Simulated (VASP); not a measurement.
Write the native input for VASP 6.6.1 that does the following.

```
Task                   : relaxation of cell and atoms
Functional             : PBE
Potentials or basis    : VASP PAW PBE potentials, release 64 (Be, Zn, O)
Cutoff                 : 600 eV
k mesh                 : 12 × 12 × 8
Occupations            : gaussian, width 0.1 eV
Spin                   : no spin polarisation
Dipole correction      : no
Further INCAR settings : ALGO = Normal; EDIFF = 1e-06; IBRION = 2; EDIFFG = -0.01; NSW = 100; ISIF = 3
```

The structure of BeZn4O lies in POSCAR:

```
BeZn4O
1.0
    4.2066230205      0.0000000000      0.0000000000
   -2.1033115102      3.6430423999      0.0000000000
    0.0000000000      0.0000000000      5.4837475250
Be Zn O
1 4 1
Direct
    0.0000000000      0.0000000000      0.0000000000
    0.3333333333      0.6666666667      0.0000000000
    0.6666666667      0.3333333333      0.0000000000
    0.3333333333      0.6666666667      0.5000000000
    0.6666666667      0.3333333333      0.5000000000
    0.0000000000      0.0000000000      0.5000000000
```

The cell was generated, and may not be a known phase.

The input as run:

INCAR

```
SYSTEM = BeZn4O
PREC = Accurate
ENCUT = 600
EDIFF = 1E-6
ISMEAR = 0
SIGMA = 0.1
LREAL = .False.
LASPH = .True.
NELM = 100
ALGO = Normal
ISIF = 3
LWAVE = .False.
LCHARG = .False.
GGA = PE
IBRION = 2
NSW = 100
EDIFFG = -0.01
```

KPOINTS

```
regular mesh
0
Gamma
  12 12 8
  0 0 0
```

Potentials or basis: VASP PAW PBE potentials, release 64 (Be, Zn, O).

The run is started by

```sh
$ cat potpaw_PBE.64/Be/POTCAR potpaw_PBE.64/Zn/POTCAR potpaw_PBE.64/O/POTCAR > POTCAR
$ mpirun -np 1 vasp_std > vasp.out
```

Results of the run:

- Relaxed volume: 14.08 Å³/atom
- Relaxed cell: a = 4.216 Å, b = 4.216 Å, c = 5.490 Å, α = 90.00°, β = 90.00°, γ = 120.00°
- Space group after relaxing (to 0.1 Å): P6/mmm (No. 191)
- Energy gained by relaxing: 0.1 meV/atom
- Ionic steps: 5
- Pressure after relaxing: 0.0 GPa
- Band gap on the k mesh: zero (bands 28 and 29 overlap by 2.82 eV)

Wall time 24 min on 1 thread of Intel(R) Xeon(R) Platinum 8259CL CPU @ 2.50GHz (Skylake/Cascade Lake), with other jobs on the host, peak memory 0.44 GiB.
